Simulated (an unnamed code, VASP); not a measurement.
# One calculation of CdInS2, two programs

INCAR

```
SYSTEM = CdInS2
ALGO     = Normal         ! electronic algorithm
EDIFF    = 1E-6           ! SCF threshold, eV
ENCUT    = 520            ! plane-wave cutoff, eV
GGA      = PE             ! functional
ISIF     = 2              ! what is computed and relaxed
ISMEAR   = 0              ! smearing method
LASPH    = .True.         ! aspherical terms in the spheres
LCHARG   = .False.        ! write CHGCAR
LREAL    = .False.        ! projectors in reciprocal space
LWAVE    = .False.        ! write WAVECAR
NBANDS   = 26             ! bands
NELM     = 60             ! most SCF steps
PREC     = Accurate       ! precision mode
SIGMA    = 0.15           ! smearing width, eV
```

Contents of KPOINTS:

```
k-points
0
Gamma
  15 15 8
  0 0 0
```

POSCAR

```
CdInS2
1.0
    4.0306524735      0.0000000000      0.0000000000
   -2.0153262367      3.4906474359      0.0000000000
    0.0000000000      0.0000000000      6.2817718800
Cd In S
1 1 2
Direct
    0.0000000000      0.0000000000      0.0000000000
    0.0000000000      0.0000000000      0.5000000000
    0.6666666667      0.3333333333      0.7578554487
    0.3333333333      0.6666666667      0.2421445513
```

Input for the unnamed code:

```yaml
crystal:
  lattice:
    - [4.0306524735, 0.0, 0.0]
    - [-2.0153262367, 3.4906474359, 0.0]
    - [0.0, 0.0, 6.28177188]
  atoms:
    - { symbol: Cd, position: [0.0, 0.0, 0.0] }
    - { symbol: In, position: [0.0, 0.0, 0.5] }
    - { symbol: S, position: [0.6666666667, 0.3333333333, 0.7578554487] }
    - { symbol: S, position: [0.3333333333, 0.6666666667, 0.2421445513] }
basis:
  ecutwfc: 420
kpoints:
  mp_grid: { grid: [15, 15, 8] }
hamiltonian:
  xc: pbe
scf:
  occupations: { method: gaussian, width: 0.15 }
output:
  forces: true
  stress: true
  eigenvalues: true
```

Alike in both runs: task single point; functional PBE; k mesh 15 × 15 × 8; occupations gaussian, width 0.15 eV; no spin polarisation.

```csv
,VASP,unnamed code
version,VASP 6.6.1,unnamed code
potentials or method,"VASP PAW PBE potentials, release 64 (Cd, In_d, S)","scalar-relativistic, plane waves, PAW"
plane-wave cutoff (eV),520,420
valence electrons in the cell,37,45
```

|  | VASP | unnamed code | unnamed code less VASP |
| --- | --- | --- | --- |
| gap on the k mesh at the Fermi level (eV) | none | none | - |
| pressure (GPa) | 1.4 | 1.3 | -0.15 |
| traceless stress, the component that is largest in VASP (GPa) | 5.99 | 5.97 | -0.015 |
| rms of the force components (eV/Å) | 0.043 | 0.053 | +0.0102 |

Atom by atom the forces differ by 0.010 eV/Å (rms over components). A gap of «none» marks a metal or a gap that the smearing closes. VASP's potentials hold 37 valence electrons a cell and the unnamed code's 45, so a difference there can come from the potentials and not from the codes.

Cost of the runs:

|  | unnamed code | VASP |
| --- | --- | --- |
| wall time | 11 s | not given |
| run on | 2 threads | 1 core |
| processor | Intel Xeon at 2.7 GHz | Intel Xeon 8259CL |
| launch command | `dft run input.yaml --threads 2 --pin off --max-ram 4096MiB --backend cpu --events-out ev --progress --plain --runs-dir out` | `mpirun -np 1 vasp_std > vasp.out` |

Each run was timed once on a host shared with other jobs, which can slow it. A time includes anything else that the run computed. The unnamed code was a development build. These times show the scale of the cost.
